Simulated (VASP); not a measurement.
# Ga4Si (P-3m1) in VASP: a series of runs

Ga4Si is run at these levels: PBE, LDA; tasks: single point, relaxation of cell and atoms.

Everything below comes from runs of VASP 6.6.1. Logs are shortened: lines on timing, memory, paths and dates and some standing lists are left out, and cuts for length are marked.

### 1 The cell of the first run

It takes space group P-3m1 (No. 164, trigonal). The conventional cell has a = 3.184 Å, b = 3.184 Å, c = 10.524 Å, α = 90.00°, β = 90.00°, γ = 120.00°. Within 3.5 Å of Ga (site symmetry 3m) lie 3 Si at 2.64 Å and 9 Ga at 2.87 to 3.18 Å. Within 3.8 Å of Ga (site symmetry 3m) lie 12 Ga at 2.87 to 3.18 Å. Within 3.5 Å of Si (site symmetry -3m) lie 6 Ga at 2.64 Å and 6 Si at 3.18 Å.

The cell was generated, and may not be a known phase.

### 2 Single point, PBE

INCAR reads:

```
  ALGO = Normal
  EDIFF = 1E-6
  ENCUT = 500
  GGA = PE
  GGA_COMPAT = False
  ISIF = 2
  ISMEAR = 0
  LASPH = True
  LCHARG = False
  LREAL = False
  LWAVE = False
  NBANDS = 36
  NELM = 120
  PREC = Accurate
  SIGMA = 0.1
```

KPOINTS reads:

```
k-points
0
Gamma
  6 6 2
```

POSCAR reads:

```
Ga4Si
1.0
    3.1839484868     -0.0000000030      0.0000000000
   -1.5919742408      2.7573802754      0.0000000000
    0.0000000000      0.0000000000     10.5241054506
Ga Si
4 1
Direct
    0.3333333333      0.6666666667      0.8205116769
    0.3333333333      0.6666666667      0.3891570286
    0.6666666667      0.3333333333      0.1794883231
    0.6666666667      0.3333333333      0.6108429714
    0.0000000000      0.0000000000      0.0000000000
```

Potentials or basis: VASP PAW PBE potentials, release 64 (Ga_d, Si).

Command:

```
$ cat potpaw_PBE.64/Ga_d/POTCAR potpaw_PBE.64/Si/POTCAR > POTCAR
$ mpirun -np 1 vasp_std > vasp.out
```

OUTCAR:

```text
EDIFF = 1E-6
   ENCUT = 500
   GGA = PE
   ISIF = 2
   ISMEAR = 0
   LASPH = True
   LREAL = False
   NELM = 120
   PREC = Accurate

 ion  position               nearest neighbor table
   1  0.333  0.667  0.821-   5 2.64   5 2.64   5 2.64   4 2.87   4 2.87   4 2.87
   2  0.333  0.667  0.389-   3 2.87   3 2.87   3 2.87
   3  0.667  0.333  0.179-   5 2.64   5 2.64   5 2.64   2 2.87   2 2.87   2 2.87
   4  0.667  0.333  0.611-   1 2.87   1 2.87   1 2.87
   5  0.000  0.000  0.000-   1 2.64   3 2.64   1 2.64   3 2.64   3 2.64   1 2.64

  LATTYP: Found a hexagonal cell.
 ALAT       =     3.1839484868
 C/A-ratio  =     3.3053629775

  Lattice vectors:

 A1 = (   3.1839484868,  -0.0000000030,   0.0000000000)
 A2 = (  -1.5919742408,   2.7573802754,   0.0000000000)
 A3 = (   0.0000000000,   0.0000000000,  10.5241054506)

Analysis of symmetry for initial positions (statically):
=====================================================================
 Subroutine PRICEL returns:
 Original cell was already a primitive cell.

 Routine SETGRP: Setting up the symmetry group for a
 hexagonal supercell.

 Subroutine GETGRP returns: Found 12 space group operations
 (whereof 12 operations were pure point group operations)
 out of a pool of 24 trial point group operations.

The static configuration has the point symmetry D_3d.

Analysis of symmetry for dynamics (positions and initial velocities):
=====================================================================
 Subroutine PRICEL returns:
 Original cell was already a primitive cell.

 Routine SETGRP: Setting up the symmetry group for a
 hexagonal supercell.

 Subroutine GETGRP returns: Found 12 space group operations
 (whereof 12 operations were pure point group operations)
 out of a pool of 24 trial point group operations.

The dynamic configuration has the point symmetry D_3d.

 Subroutine INISYM returns: Found 12 space group operations
 (whereof 12 operations are pure point group operations),
 and found     1 'primitive' translations

----------------------------------------------------------------------------------------

                                     Primitive cell

  volume of cell :      92.3949

  direct lattice vectors                    reciprocal lattice vectors
     3.183948487 -0.000000003  0.000000000     0.314075433  0.181331536  0.000000000
    -1.591974241  2.757380275  0.000000000     0.000000000  0.362663072  0.000000000
     0.000000000  0.000000000 10.524105451     0.000000000  0.000000000  0.095019952

  length of vectors
     3.183948487  3.183948487 10.524105451     0.362663072  0.362663072  0.095019952

  position of ions in fractional coordinates (direct lattice)
     0.333333333  0.666666667  0.820511677
     0.333333333  0.666666667  0.389157029
     0.666666667  0.333333333  0.179488323
     0.666666667  0.333333333  0.610842971
     0.000000000  0.000000000  0.000000000

  ion indices of the primitive-cell ions
   primitive index   ion index
                 1           1
                 2           2
                 3           3
                 4           4
                 5           5

----------------------------------------------------------------------------------------

 KPOINTS: k-points

Automatic generation of k-mesh.
 Grid dimensions read from file:
 generate k-points for:    6    6    2

 Generating k-lattice:

  Cartesian coordinates                     Fractional coordinates (reciprocal lattice)
     0.052345906  0.030221923  0.000000000     0.166666667 -0.000000000  0.000000000
     0.000000000  0.060443845  0.000000000     0.000000000  0.166666667  0.000000000
     0.000000000  0.000000000  0.047509976     0.000000000  0.000000000  0.500000000

  Length of vectors
     0.060443845  0.060443845  0.047509976

  Shift w.r.t. Gamma in fractional coordinates (k-lattice)
     0.000000000  0.000000000  0.000000000

 Subroutine IBZKPT returns following result:
 ===========================================

 Found     14 irreducible k-points:

 Following reciprocal coordinates:
            Coordinates               Weight
  0.000000  0.000000  0.000000      1.000000
  0.166667  0.000000  0.000000      6.000000
  0.333333  0.000000  0.000000      6.000000
  0.500000  0.000000  0.000000      3.000000
  0.166667  0.166667  0.000000      6.000000
  0.333333  0.166667  0.000000     12.000000
  0.333333  0.333333  0.000000      2.000000
  0.000000  0.000000  0.500000      1.000000
  0.166667  0.000000  0.500000      6.000000
  0.333333  0.000000  0.500000      6.000000
  0.500000  0.000000  0.500000      3.000000
  0.166667  0.166667  0.500000      6.000000
  0.333333  0.166667  0.500000     12.000000
  0.333333  0.333333  0.500000      2.000000
   k-points           NKPTS =     14   k-points in BZ     NKDIM =     14   number of bands    NBANDS=     36
   number of dos      NEDOS =    301   number of ions     NIONS =      5
   total plane-waves  NPLWV =  46080
[... 29 lines left out ...]
   EFERMI =   0.00;   METHOD = LEGACY
   ISMEAR =     0;   SIGMA  =   0.10  broadening in eV -4-tet -1-fermi 0-gaus
   EFERMI_NEDOS =   21; number of points for ismear=-14 and -15
   IALGO  =     38    algorithm
   IMIX   =      4    mixing-type and parameters
     AMIX     =   0.40;   BMIX     =  1.00
     AMIX_MAG =   1.60;   BMIX_MAG =  1.00
  volume/ion in A,a.u.               =      18.48       124.70
  Fermi-wavevector in a.u.,A,eV,Ry     =   1.385442  2.618105 26.115680  1.919448
  Thomas-Fermi vector in A             =   2.509851
   LORBIT       =      0    0 simple, 1 ext, 2 COOP (PROOUT), +10 PAW based schemes
   GGA     = PE    functional components
   LHFCALC =     F    Hartree Fock is set to
   AEXX    =    0.0000 exact exchange contribution
   IVDW    =     0    specifies the selected vdW correction
   LEPSILON=     F    determine dielectric tensor
   LRPA    =     F    only Hartree local field effects (RPA)
 non-spin polarized calculation
 Gauss-broadening in eV      SIGMA  =   0.10
  energy-cutoff  :      500.00
  volume of cell :       92.39
 maximum number of plane-waves:      2360
 NGX is ok and might be reduce to    24

 number of electron      55.9999994 magnetization

 Free energy of the ion-electron system (eV)
  ---------------------------------------------------
  ext. energy  EPLUGINS =         0.00000000
  ---------------------------------------------------
  free energy    TOTEN  =       -16.41306252 eV

  energy without entropy =      -16.40887600  energy(sigma->0) =      -16.41096926

 E-fermi :   6.1045     XC(G=0): -10.9049

 val. band max:        5.9654714486   @ k =   0.5000   0.0000   0.0000
 cond. band min:       6.1994227709   @ k =   0.3333   0.1667   0.5000
 fundamental gap:      0.2339513223
 Fermi energy:         6.1045254982

 k-point     1 :       0.0000    0.0000    0.0000
  band No.  band energies     occupation
      1      -9.0216      2.00000
      2      -9.0028      2.00000
      3      -9.0028      2.00000
      4      -8.9914      2.00000
      5      -8.9914      2.00000
      6      -8.9726      2.00000
[... 28 lines left out ...]
     35      14.4230      0.00000
     36      14.7393      0.00000

 k-point     2 :       0.1667    0.0000    0.0000
  band No.  band energies     occupation
      1      -9.0342      2.00000
      2      -9.0173      2.00000
      3      -8.9914      2.00000
      4      -8.9816      2.00000
      5      -8.9784      2.00000
      6      -8.9757      2.00000
[... 28 lines left out ...]
     35      13.4461      0.00000
     36      13.9237      0.00000

 k-point     3 :       0.3333    0.0000    0.0000
  band No.  band energies     occupation
      1      -9.0718      2.00000
      2      -9.0468      2.00000
      3      -9.0227      2.00000
      4      -9.0072      2.00000
      5      -8.9955      2.00000
      6      -8.9747      2.00000
[... 28 lines left out ...]
     35      10.7100      0.00000
     36      11.4914      0.00000
[... 352 lines left out ...]
 k-point    13 :       0.3333    0.1667    0.5000
  band No.  band energies     occupation
      1      -9.0597      2.00000
      2      -9.0506      2.00000
      3      -9.0275      2.00000
      4      -9.0092      2.00000
      5      -8.9962      2.00000
      6      -8.9661      2.00000
[... 28 lines left out ...]
     35      10.3877      0.00000
     36      10.7009      0.00000

 k-point    14 :       0.3333    0.3333    0.5000
  band No.  band energies     occupation
      1      -9.0733      2.00000
      2      -9.0124      2.00000
      3      -9.0124      2.00000
      4      -8.9925      2.00000
      5      -8.9772      2.00000
      6      -8.9772      2.00000
[... 28 lines left out ...]
     35       9.8568      0.00000
     36       9.8585      0.00000

------------------------ aborting loop because EDIFF is reached ----------------------------------------

  FORCE on cell =-STRESS in cart. coord.  units (eV):
  Direction    XX          YY          ZZ          XY          YZ          ZX
  --------------------------------------------------------------------------------------
  -------------------------------------------------------------------------------------
  Total       -0.0250724     -0.0250724      0.2311991     -0.0000000      0.0000000     -0.0000000
  in kB       -0.4347683     -0.4347683      4.0091181     -0.0000000      0.0000000     -0.0000000
  external PRESSURE =       1.0465272 kB  Pullay stress =       0.0000000 kB

 VOLUME and BASIS-vectors are now :
 -----------------------------------------------------------------------------
  energy-cutoff  :      500.00
  volume of cell :       92.39
      direct lattice vectors                 reciprocal lattice vectors
     3.183948487 -0.000000003  0.000000000     0.314075433  0.181331536  0.000000000
    -1.591974241  2.757380275  0.000000000     0.000000000  0.362663072  0.000000000
     0.000000000  0.000000000 10.524105451     0.000000000  0.000000000  0.095019952

 POSITION                                       TOTAL-FORCE (eV/Angst)
 -----------------------------------------------------------------------------------
      0.00000      1.83825      8.63515        -0.000000      0.000000      0.017610
      0.00000      1.83825      4.09553        -0.000000      0.000000      0.002663
      1.59197      0.91913      1.88895        -0.000000     -0.000000     -0.017610
      1.59197      0.91913      6.42858         0.000000      0.000000     -0.002663
      0.00000      0.00000      0.00000         0.000000      0.000000      0.000000
 -----------------------------------------------------------------------------------
    total drift:                                0.000000     -0.000000     -0.000000

  FREE ENERGIE OF THE ION-ELECTRON SYSTEM (eV)
  ---------------------------------------------------
  free  energy   TOTEN  =       -16.4130625188 eV

  energy  without entropy=      -16.4088759993  energy(sigma->0) =      -16.41096926
```

Run time: 84 s. Hardware: 1 thread of Intel Xeon 8259CL, shared host; peak memory 0.18 GiB.

What came out:

* Free energy: -16.4131 eV
* Pressure: 0.1 GPa
* Largest force: 0.018 eV/Å
* Band gap on the k mesh: zero (bands 28 and 29 overlap by 6.63 eV)

Forces in eV/Å, atoms in the order of the input:
```
Ga   0.000  0.000  0.018
Ga   0.000  0.000  0.003
Ga   0.000  0.000 -0.018
Ga   0.000  0.000 -0.003
Si   0.000  0.000  0.000
```

Caveat: the k points lie up to 0.38 Å⁻¹ apart, too coarse for converged energies and pressures of a metal.

### 3 Relaxation of cell and atoms, PBE

This run uses another cell than the first one, of 16.01 Å³/atom.

INCAR reads:

```
SYSTEM = Ga4Si
ALGO     = Normal         ! electronic algorithm
EDIFF    = 1E-7           ! SCF threshold, eV
EDIFFG   = -0.04          ! ionic threshold
ENCUT    = 500            ! plane-wave cutoff, eV
GGA      = PE             ! functional
GGA_COMPAT= .FALSE.      
IBRION   = 2              ! ionic algorithm
ISIF     = 3              ! what is computed and relaxed
ISMEAR   = 0              ! smearing method
LASPH    = .TRUE.         ! aspherical terms in the spheres
LCHARG   = .FALSE.        ! write CHGCAR
LREAL    = .FALSE.        ! projectors in reciprocal space
LWAVE    = .FALSE.        ! write WAVECAR
NELM     = 120            ! most SCF steps
NELMIN   = 4            
NSW      = 90             ! ionic steps
PREC     = Accurate       ! precision mode
SIGMA    = 0.1            ! smearing width, eV
```

KPOINTS reads:

```
k-points
0
G
  6 6 2
  0 0 0
```

POSCAR reads:

```
Ga4Si
1.0
    3.0632948300      0.0000000000      0.0000000000
   -1.5316474100      2.6528911400      0.0000000000
    0.0000000000      0.0000000000      9.8499674800
Ga Si
4 1
Direct
    0.3333333300      0.6666666700      0.8658552800
    0.3333333300      0.6666666700      0.3767953500
    0.6666666700      0.3333333300      0.1341447200
    0.6666666700      0.3333333300      0.6232046500
    0.0000000000      0.0000000000      0.0000000000
```

Potentials or basis: VASP PAW PBE potentials, release 64 (Ga_d, Si).

Command:

```
$ cat potpaw_PBE.64/Ga_d/POTCAR potpaw_PBE.64/Si/POTCAR > POTCAR
$ mpirun -np 1 vasp_std > vasp.out
```

Wall time 15 min (1 thread of Intel Xeon 8259CL, shared host); peak memory 0.18 GiB.

Results (log left out):

| Property | Result |
| --- | --- |
| Free energy | -16.4072 eV |
| Relaxed volume | 18.48 Å³/atom |
| Relaxed cell | a = 3.182 Å, b = 3.182 Å, c = 10.536 Å, α = 90.00°, β = 90.00°, γ = 120.00° |
| Space group after relaxing (to 0.1 Å) | P-3m1 (No. 164) |
| Energy gained by relaxing | 630.9 meV/atom |
| Ionic steps | 16 |
| Pressure after relaxing | 0.0 GPa |
| Largest force after relaxing | 0.021 eV/Å |
| Band gap on the k mesh | zero (bands 28 and 29 overlap by 6.65 eV) |

Forces in eV/Å, atoms in the order of the input:
```
Ga   0.000  0.000  0.018
Ga   0.000  0.000 -0.021
Ga   0.000  0.000 -0.018
Ga   0.000  0.000  0.021
Si   0.000  0.000  0.000
```

Stress tensor (GPa, compression positive):
```
-0.07  0.00  0.00
 0.00 -0.07  0.00
 0.00  0.00  0.02
```

The path:
| step | energy change (eV) | largest force (eV/Å) | pressure (GPa) | volume (Å³) |
| --- | --- | --- | --- | --- |
| 1 | 0.0000 | 5.6266 | 29.55 | 80.05 |
| 2 | -2.3279 | 0.1063 | -6.63 | 119.36 |
| 3 | -2.6701 | 0.8712 | -1.96 | 105.00 |
| 4 | -2.6699 | 0.9140 | -1.70 | 104.46 |
| 5 | -2.7750 | 0.9173 | -1.32 | 101.80 |
| 6 | -2.9885 | 0.6614 | 1.10 | 94.08 |
| 7 | -2.2227 | 2.1885 | 14.48 | 79.77 |
| 8 | -2.9780 | 0.6818 | 2.06 | 92.58 |
| 9 | -3.0501 | 0.5614 | 1.24 | 92.75 |
| 10 | -3.0857 | 0.5709 | 0.46 | 93.00 |
| 11 | -3.1128 | 0.4160 | -0.16 | 93.53 |
| 12 | -3.1409 | 0.1109 | -1.28 | 94.68 |
| 13 | -3.1536 | 0.0308 | -0.30 | 92.85 |
| 14 | -3.1541 | 0.0433 | -0.05 | 92.43 |
| 15 | -3.1541 | 0.0404 | -0.10 | 92.47 |
| 16 | -3.1544 | 0.0208 | -0.04 | 92.41 |

Final structure:
```
Ga Si
1.0
     3.18238    0.00000    0.00000
    -1.59119    2.75602    0.00000
     0.00000    0.00000   10.53565
Ga Si
4 1
Direct
  0.33333 0.66667 0.82046
  0.33333 0.66667 0.38949
  0.66667 0.33333 0.17954
  0.66667 0.33333 0.61051
  0.00000 0.00000 0.00000
```

Levels at points of the mesh, in eV from the Fermi level:
```tsv
k point	band 26	band 27	band 28	band 29	band 30	band 31
(0.00, 0.00, 0.00)	0.42	1.18	4.65	4.65	6.70	6.70
(0.50, 0.00, 0.00)	-4.49	-1.40	-1.36	-0.93	-0.15	1.38
(0.00, 0.00, 0.50)	-2.63	4.65	4.65	4.88	5.20	6.81
(0.50, 0.00, 0.50)	-3.58	-3.19	-2.75	1.40	1.46	1.79
```

Caveat: the k points lie up to 0.38 Å⁻¹ apart in the final cell, too coarse for converged energies and pressures of a metal; the volume moved by over 15 % at a fixed basis, so the end points are rough.

### 4 Single point, LDA

This run uses another cell than the first one, of 18.36 Å³/atom.

INCAR reads:

```
PREC     = Accurate       # precision mode
ENCUT    = 500            # plane-wave cutoff, eV
EDIFF    = 1E-6           # SCF threshold, eV
ISMEAR   = 0              # smearing method
SIGMA    = 0.1            # smearing width, eV
LREAL    = F              # projectors in reciprocal space
LASPH    = T              # aspherical terms in the spheres
NELM     = 120            # most SCF steps
ALGO     = Normal         # electronic algorithm
ISIF     = 2              # what is computed and relaxed
LWAVE    = F              # write WAVECAR
LCHARG   = T              # write CHGCAR
GGA      = CA             # functional
LELF     = T              # ELF
LVHAR    = T            
NBANDS   = 36             # bands
GGA_COMPAT= F
```

KPOINTS reads:

```
Automatic mesh
0
Gamma
  12 12 4
```

POSCAR reads:

```
Ga4Si
1.0
    3.0848645627      0.0000000000      0.0000000000
   -1.5424322813      2.6715710785      0.0000000000
    0.0000000000      0.0000000000     11.1364500597
Ga Si
4 1
Direct
    0.3333333333      0.6666666667      0.8145303388
    0.3333333333      0.6666666667      0.3928957511
    0.6666666667      0.3333333333      0.1854696612
    0.6666666667      0.3333333333      0.6071042489
    0.0000000000      0.0000000000      0.0000000000
```

Potentials or basis: VASP PAW LDA potentials, release 64 (Ga_d, Si).

Command:

```
$ cat potpaw_LDA.64/Ga_d/POTCAR potpaw_LDA.64/Si/POTCAR > POTCAR
$ mpirun -np 1 vasp_std > vasp.out
```

Wall time 6.2 min (1 thread of Intel Xeon 8259CL, shared host); peak memory 0.25 GiB.

The run converged. Its results:

```
Free energy            : -19.4763 eV
Pressure               : -5.1 GPa
Largest force          : 0.024 eV/Å
Band gap on the k mesh : zero (bands 28 and 29 overlap by 7.40 eV)
```

Forces in eV/Å, atoms in the order of the input:
```
Ga   0.000  0.000  0.003
Ga   0.000  0.000 -0.024
Ga   0.000  0.000 -0.003
Ga   0.000  0.000  0.024
Si   0.000  0.000  0.000
```

Stress tensor (GPa, compression positive):
```
-4.86  0.00  0.00
 0.00 -4.86  0.00
 0.00  0.00 -5.68
```

Levels at points of the mesh, in eV from the Fermi level:
| k point | band 25 | band 26 | band 27 | band 28 | band 29 | band 30 | band 31 | band 32 |
| --- | --- | --- | --- | --- | --- | --- | --- | --- |
| (0.00, 0.00, 0.00) | -6.32 | -0.69 | -0.19 | 5.60 | 5.60 | 7.50 | 7.69 | 7.85 |
| (0.50, 0.00, 0.00) | -4.39 | -4.33 | -1.53 | -1.49 | -1.14 | -0.59 | 2.20 | 4.02 |
| (0.00, 0.00, 0.50) | -3.82 | -3.72 | 3.31 | 3.51 | 5.60 | 5.60 | 7.95 | 7.95 |
| (0.50, 0.00, 0.50) | -3.62 | -3.54 | -3.14 | -2.79 | 1.09 | 1.21 | 1.38 | 2.16 |

Caveat: the cell stands under tension.

### 5 Summary

| task | level | potentials or basis | cell | k mesh | gap on the mesh (eV) | pressure (GPa) | largest force (eV/Å) |
| --- | --- | --- | --- | --- | --- | --- | --- |
| single point | PBE | VASP PAW PBE potentials, release 64 (Ga_d, Si) | a = 3.184, b = 3.184, c = 10.524 Å, angles 90.0, 90.0, 120.0°, 5 atoms, atomic positions A | 6 × 6 × 2 | none | 0.1 | 0.02 |
| relaxation of cell and atoms | PBE | VASP PAW PBE potentials, release 64 (Ga_d, Si) | relaxed from a = 3.063, b = 3.063, c = 9.850 Å, angles 90.0, 90.0, 120.0°, 5 atoms, atomic positions B | 6 × 6 × 2 | none | 0.0 | 0.02 |
| single point | LDA | VASP PAW LDA potentials, release 64 (Ga_d, Si) | a = 3.085, b = 3.085, c = 11.136 Å, angles 90.0, 90.0, 120.0°, 5 atoms, atomic positions C | 12 × 12 × 4 | none | -5.1 | 0.02 |

Alike in all rows: no spin polarisation; cutoff (eV) 500; smearing gaussian 0.1 eV.

Caveats: some runs use coarse meshes; the volume moved by over 15 % at a fixed basis, so the end points are rough (at least some runs); the cell stands under tension (at least some runs).

Total energies depend on the potentials used, so only differences within one code and one set of settings carry meaning.

The gap in the log of VASP goes by the Fermi energy; the results here count the filled bands.